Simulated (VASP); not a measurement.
**AlNi: relaxation of cell and atoms with PBE**

AlNi:

```xyz
2
Lattice="2.8600 0.0000 0.0000 0.0000 2.8600 0.0000 0.0000 0.0000 2.8600" Properties=species:S:1:pos:R:3 pbc="T T T"
Ni    0.0000    0.0000    0.0000
Al    1.4300    1.4300    1.4300
```

- Program: VASP 6.6.1
- Task: relaxation of cell and atoms
- Functional: PBE
- Potentials or basis: VASP PAW PBE potentials, release 64 (Ni, Al)
- Cutoff: 600 eV
- k mesh: 14 × 14 × 14
- Occupations: gaussian, width 0.1 eV
- Spin: no spin polarisation
- Dipole correction: no
- Further INCAR settings: ALGO = Normal; EDIFF = 1e-07; IBRION = 2; EDIFFG = -0.002; NSW = 100; ISIF = 3

* Relaxed volume: 12.11 Å³/atom
* Relaxed cell: a = 2.893 Å, b = 2.893 Å, c = 2.893 Å, α = 90.00°, β = 90.00°, γ = 90.00°
* Space group after relaxing (to 0.1 Å): Pm-3m (No. 221)
* Energy gained by relaxing: 7.3 meV/atom
* Ionic steps: 3
* Pressure after relaxing: 0.0 GPa
* Band gap on the k mesh: zero (an odd number of electrons rules out a gap without spin polarisation)

The path:
| step | energy change (eV) | largest force (eV/Å) | pressure (GPa) | volume (Å³) |
| --- | --- | --- | --- | --- |
| 1 | 0.0000 | 0.0000 | 5.88 | 23.39 |
| 2 | -0.0060 | 0.0000 | -4.06 | 24.88 |
| 3 | -0.0146 | 0.0000 | -0.02 | 24.22 |

Final structure:
```
Ni Al
1.0
     2.89315    0.00000    0.00000
     0.00000    2.89315    0.00000
     0.00000    0.00000    2.89315
Ni Al
1 1
Cartesian
  0.0000 0.0000 0.0000
  1.4466 1.4466 1.4466
```

Levels at points of the mesh, in eV from the Fermi level:
| k point | band 3 | band 4 | band 5 | band 6 | band 7 | band 8 | band 9 | band 10 |
| --- | --- | --- | --- | --- | --- | --- | --- | --- |
| (0.00, 0.00, 0.00) | -3.14 | -1.48 | -1.48 | -1.48 | 5.48 | 5.48 | 5.48 | 8.11 |
| (0.50, 0.00, 0.00) | -2.67 | -2.18 | -2.18 | -1.40 | -0.61 | 8.29 | 9.99 | 9.99 |
| (0.50, 0.50, 0.00) | -2.82 | -2.82 | -2.01 | -2.01 | -0.97 | 1.49 | 2.44 | 12.16 |
| (0.50, 0.50, 0.50) | -4.00 | -0.94 | -0.94 | 2.05 | 2.05 | 2.05 | 3.61 | 4.42 |

Wall time 52 s on 1 thread of Intel Xeon 8481C, on a shared host, peak memory 0.17 GiB.

Spin polarisation is off, so any magnetic state and its effect on volume and gap are missing.
